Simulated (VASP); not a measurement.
# ZnBi (P4/mmm) in VASP: relaxation of cell and atoms with LDA

Aim: the relaxation of cell and atoms of ZnBi with LDA.

Everything below comes from runs of VASP 6.6.1. Logs are shortened: lines on timing, memory, paths and dates and some standing lists are left out, and cuts for length are marked.

**1. The cell of the first run**

It takes space group P4/mmm (No. 123, tetragonal). The conventional cell has a = 3.440 Å, b = 3.440 Å, c = 4.644 Å, α = 90.00°, β = 90.00°, γ = 90.00°. Within 4.4 Å of Zn (site symmetry 4/mmm) lie 8 Bi at 3.36 Å and 4 Zn at 3.44 Å. Within 4.4 Å of Bi (site symmetry 4/mmm) lie 8 Zn at 3.36 Å and 4 Bi at 3.44 Å.

**2. Relaxation of cell and atoms, LDA, target pressure 10 GPa, at which the enthalpy is minimised**

INCAR reads:

```
ALGO = Normal ; EDIFF = 1E-7
EDIFFG = -0.02 ; ENCUT = 500
GGA_COMPAT = F ; IBRION = 2
ISIF = 3 ; ISMEAR = -1
LASPH = T ; LCHARG = F
LREAL = F ; LWAVE = F
NELM = 120 ; NELMIN = 4
NSW = 80 ; PREC = Accurate
PSTRESS = 100.0 ; SIGMA = 0.05
```

KPOINTS reads:

```
k-points
0
Gamma
  8 8 6
```

POSCAR reads:

```
ZnBi
1.0
    3.4400000000      0.0000000000      0.0000000000
    0.0000000000      3.4400000000      0.0000000000
    0.0000000000      0.0000000000      4.6440000000
Zn Bi
1 1
Direct
    0.0000000000      0.0000000000      0.0000000000
    0.5000000000      0.5000000000      0.5000000000
```

Potentials or basis: VASP PAW LDA potentials, release 64 (Zn, Bi_d).

Run with:

```sh
$ cat potpaw_LDA.64/Zn/POTCAR potpaw_LDA.64/Bi_d/POTCAR > POTCAR
$ mpirun -np 1 vasp_std > vasp.out
```

OUTCAR:

```text
EDIFF = 1E-7
   EDIFFG = -0.02
   ENCUT = 500
   IBRION = 2
   ISIF = 3
   ISMEAR = -1
   LASPH = T
   LREAL = F
   NELM = 120
   NELMIN = 4
   NSW = 80
   PREC = Accurate
   PSTRESS = 100.0

 ion  position               nearest neighbor table
   1  0.000  0.000  0.000-   2 3.36   2 3.36   2 3.36   2 3.36   2 3.36   2 3.36   2 3.36   2 3.36

   2  0.500  0.500  0.500-   1 3.36   1 3.36   1 3.36   1 3.36   1 3.36   1 3.36   1 3.36   1 3.36

  LATTYP: Found a simple tetragonal cell.
 ALAT       =     3.4400000000
 C/A-ratio  =     1.3500000000

  Lattice vectors:

 A1 = (   3.4400000000,   0.0000000000,   0.0000000000)
 A2 = (   0.0000000000,   3.4400000000,   0.0000000000)
 A3 = (   0.0000000000,   0.0000000000,   4.6440000000)

Analysis of symmetry for initial positions (statically):
=====================================================================
 Subroutine PRICEL returns:
 Original cell was already a primitive cell.

 Routine SETGRP: Setting up the symmetry group for a
 simple tetragonal supercell.

 Subroutine GETGRP returns: Found 16 space group operations
 (whereof 16 operations were pure point group operations)
 out of a pool of 16 trial point group operations.

The static configuration has the point symmetry D_4h.

Analysis of symmetry for dynamics (positions and initial velocities):
=====================================================================
 Subroutine PRICEL returns:
 Original cell was already a primitive cell.

 Routine SETGRP: Setting up the symmetry group for a
 simple tetragonal supercell.

 Subroutine GETGRP returns: Found 16 space group operations
 (whereof 16 operations were pure point group operations)
 out of a pool of 16 trial point group operations.

The dynamic configuration has the point symmetry D_4h.

 Subroutine INISYM returns: Found 16 space group operations
 (whereof 16 operations are pure point group operations),
 and found     1 'primitive' translations

----------------------------------------------------------------------------------------

                                     Primitive cell

  volume of cell :      54.9552

  direct lattice vectors                    reciprocal lattice vectors
     3.440000000  0.000000000  0.000000000     0.290697674  0.000000000  0.000000000
     0.000000000  3.440000000  0.000000000     0.000000000  0.290697674  0.000000000
     0.000000000  0.000000000  4.644000000     0.000000000  0.000000000  0.215331611

  length of vectors
     3.440000000  3.440000000  4.644000000     0.290697674  0.290697674  0.215331611

  position of ions in fractional coordinates (direct lattice)
     0.000000000  0.000000000  0.000000000
[... 61 lines left out ...]
   number of dos      NEDOS =    301   number of ions     NIONS =      2
   total plane-waves  NPLWV =  28224
   dimension x,y,z NGX =    28 NGY =   28 NGZ =   36
   dimension x,y,z NGXF=    56 NGYF=   56 NGZF=   72
   ions per type =               1   1
   NGX,Y,Z   is equivalent  to a cutoff of  13.53, 13.53, 12.89 a.u.
   NGXF,Y,Z  is equivalent  to a cutoff of  27.06, 27.06, 25.77 a.u.
 SYSTEM =  unknown system
   PREC   = accura    normal or accurate (medium, high low for compatibility)
   ISTART =      0    job   : 0-new  1-cont  2-samecut
   ICHARG =      2    charge: 1-file 2-atom 10-const
   ISPIN  =      1    spin polarized calculation?
   LNONCOLLINEAR =      F non collinear calculations
   LSORBIT =      F    spin-orbit coupling
   LASPH  =      T    aspherical Exc in radial PAW
   ENCUT  =  500.0 eV  36.75 Ry    6.06 a.u.   6.27  6.27  8.47*2*pi/ulx,y,z
   NELM   =    120;   NELMIN=  4; NELMDL= -5     # of ELM steps
   EDIFF  = 0.1E-06   stopping-criterion for ELM
   LREAL  =      F    real-space projection
   EDIFFG = -.2E-01   stopping-criterion for IOM
   NSW    =     80    number of steps for IOM
   IBRION =      2    ionic relax: 0-MD 1-quasi-New 2-CG
   NFREE  =      1    steps in history (QN), initial steepest desc. (CG)
   ISIF   =      3    stress and relaxation
   ISYM   =      2    0-nonsym 1-usesym 2-fastsym
   POTIM  = 0.5000    time-step for ionic-motion
   TEBEG  =    0.0;   TEEND  =   0.0 temperature during run
   PSTRESS=  100.0 pullay stress
   NELECT =      27.0000    total number of electrons
   NUPDOWN=      -1.0000    fix difference up-down
   EMIN   =  10.00;   EMAX   =-10.00  energy-range for DOS
   EFERMI =   0.00;   METHOD = LEGACY
   ISMEAR =    -1;   SIGMA  =   0.05  broadening in eV -4-tet -1-fermi 0-gaus
   EFERMI_NEDOS =   21; number of points for ismear=-14 and -15
   IALGO  =     38    algorithm
   IMIX   =      4    mixing-type and parameters
     AMIX     =   0.40;   BMIX     =  1.00
     AMIX_MAG =   1.60;   BMIX_MAG =  1.00
  volume/ion in A,a.u.               =      27.48       185.43
  Fermi-wavevector in a.u.,A,eV,Ry     =   1.291793  2.441136 22.704452  1.668730
  Thomas-Fermi vector in A             =   2.423541
   LORBIT       =      0    0 simple, 1 ext, 2 COOP (PROOUT), +10 PAW based schemes
   GGA     = CA    functional components
   LHFCALC =     F    Hartree Fock is set to
   AEXX    =    0.0000 exact exchange contribution
   IVDW    =     0    specifies the selected vdW correction
   LEPSILON=     F    determine dielectric tensor
   LRPA    =     F    only Hartree local field effects (RPA)
 conjugate gradient relaxation of ions
 non-spin polarized calculation
  energy-cutoff  :      500.00
  volume of cell :       54.96
 maximum number of plane-waves:      1417
 NGX is ok and might be reduce to    28

--------------------------------------- Ionic step        1  -------------------------------------------

 number of electron      26.9999988 magnetization

 Free energy of the ion-electron system (eV)
  ---------------------------------------------------
  ext. energy  EPLUGINS =         0.00000000
  ---------------------------------------------------
  free energy    TOTEN  =        -5.62559408 eV

  energy without entropy =       -5.61873611  energy(sigma->0) =       -5.62216509

 E-fermi :   4.2994     XC(G=0): -10.1749

 val. band max:        4.2506383374   @ k =   0.3750   0.1250   0.0000
 cond. band min:       4.3001295898   @ k =   0.5000   0.5000   0.5000
 fundamental gap:      0.0494912524
 Fermi energy:         4.2994381222
[... 1078 lines left out ...]
  energy  without entropy=       -5.7630697755  energy(sigma->0) =       -5.76562333

  enthalpy is  TOTEN    =        -3.2138621634 eV   P V=        2.5543147275

[... ionic steps 4 to 9 ...]

--------------------------------------- Ionic step       10  -------------------------------------------

 number of electron      26.9999999 magnetization

------------------------ aborting loop because EDIFF is reached ----------------------------------------
[... 71 lines left out ...]
--------------------------------------- Ionic step       12  -------------------------------------------

 number of electron      26.9999999 magnetization

 Free energy of the ion-electron system (eV)
  ---------------------------------------------------
  ext. energy  EPLUGINS =         0.00000000
  ---------------------------------------------------
  free energy    TOTEN  =        -5.81756950 eV

  energy without entropy =       -5.80803653  energy(sigma->0) =       -5.81280301

 E-fermi :   7.8001     XC(G=0): -11.7613

 val. band max:        7.7932253932   @ k =   0.2500   0.1250   0.1667
 cond. band min:       7.9327689526   @ k =   0.3750   0.3750   0.3333
 fundamental gap:      0.1395435594
 Fermi energy:         7.8001469047
[... 513 lines left out ...]
  energy  without entropy=       -5.8080365317  energy(sigma->0) =       -5.81280301

  enthalpy is  TOTEN    =        -3.3291477554 eV   P V=        2.4884217427

 reached required accuracy - stopping structural energy minimisation
```

OSZICAR:

```text
N       E                     dE             d eps       ncg     rms          rms(c)
DAV:   1     0.184866492897E+03    0.18487E+03   -0.14518E+04  2040   0.198E+03
DAV:   2     0.625306444085E+01   -0.17861E+03   -0.17703E+03  2090   0.390E+02
DAV:   3    -0.541357383741E+01   -0.11667E+02   -0.11616E+02  2442   0.115E+02
DAV:   4    -0.569032200819E+01   -0.27675E+00   -0.27633E+00  2663   0.184E+01
[... 137 lines left out ...]
DAV:   3    -0.581759232080E+01    0.54801E-03   -0.85621E-04  2698   0.443E-01    0.362E-02
DAV:   4    -0.581757191004E+01    0.20411E-04   -0.11594E-04  2909   0.123E-01    0.120E-02
DAV:   5    -0.581756961401E+01    0.22960E-05   -0.18242E-05  2733   0.569E-02    0.352E-03
DAV:   6    -0.581756953663E+01    0.77377E-07   -0.23967E-06  2550   0.275E-02    0.185E-03
DAV:   7    -0.581756949814E+01    0.38491E-07   -0.36670E-07  1997   0.108E-02
  12 F= -.33291478E+01 E0= -.33243813E+01  d E =-.156831E-03
```

Run time: 5.6 min. Hardware: 1 thread of Intel Xeon 8481C, shared host; peak memory 0.21 GiB.

Results:

```
Free energy                                                : -5.8176 eV
Relaxed volume                                             : 19.93 Å³/atom
Relaxed cell                                               : a = 3.344 Å, b = 3.344 Å, c = 3.566 Å, α = 90.00°, β = 90.00°, γ = 90.00°
Space group after relaxing (to 0.1 Å)                      : P4/mmm (No. 123)
Energy change on relaxing (the run minimises the enthalpy) : -96.0 meV/atom
Ionic steps                                                : 12
Pressure after relaxing                                    : 10.1 GPa
Band gap on the k mesh                                     : zero (an odd number of electrons rules out a gap without spin polarisation)
```

Step by step:
| step | energy change (eV) | largest force (eV/Å) | pressure (GPa) | volume (Å³) |
| --- | --- | --- | --- | --- |
| 1 | 0.0000 | 0.0000 | -7.70 | 54.96 |
| 2 | 0.7579 | 0.0000 | 37.73 | 34.17 |
| 3 | -0.1426 | 0.0000 | 9.36 | 40.92 |
| 4 | -0.1273 | 0.0000 | 10.04 | 40.67 |
| 5 | -0.1458 | 0.0000 | 10.02 | 40.49 |
| 6 | -0.1600 | 0.0000 | 10.95 | 39.78 |
| 7 | 0.0349 | 0.0000 | 17.91 | 37.56 |
| 8 | -0.1278 | 0.0000 | 12.82 | 38.99 |
| 9 | -0.2378 | 0.0000 | 7.77 | 40.74 |
| 10 | -0.1905 | 0.0000 | 10.15 | 39.85 |
| 11 | -0.1894 | 0.0000 | 10.18 | 39.83 |
| 12 | -0.1920 | 0.0000 | 10.10 | 39.87 |

Final structure:
```
CELL_PARAMETERS angstrom
3.34382 0.00000 0.00000
0.00000 3.34382 0.00000
0.00000 0.00000 3.56574
ATOMIC_POSITIONS crystal
Zn 0.00000 0.00000 0.00000
Bi 0.50000 0.50000 0.50000
```

Levels at points of the mesh, in eV from the Fermi level:
```
           k point  band 11  band 12  band 13  band 14  band 15  band 16  band 17
(0.00, 0.00, 0.00)    -7.39    -0.87    -0.25     0.63     0.63     5.41     6.04
(0.50, 0.00, 0.00)    -7.43    -6.76     2.28     3.66     3.79     4.48     5.01
(0.50, 0.50, 0.00)    -6.91    -5.02    -5.02    -2.60     3.76     6.60     6.82
(0.00, 0.00, 0.50)    -7.40    -7.00     3.20     3.20     4.66     5.62     6.16
(0.50, 0.00, 0.50)    -6.94    -5.40    -5.06    -3.09     4.75     7.71     7.95
(0.50, 0.50, 0.50)    -7.26    -2.17    -2.17    -1.53    -0.67     0.40     0.40
```

Caveat: the cell is relaxed towards a set pressure, so the run minimises the enthalpy, not the energy; the volume moved by over 15 % at a fixed basis, so the end points are rough; spin-orbit coupling is left out, which moves the levels of the heavy elements.

The gap in the log of VASP goes by the Fermi energy; the results here count the filled bands.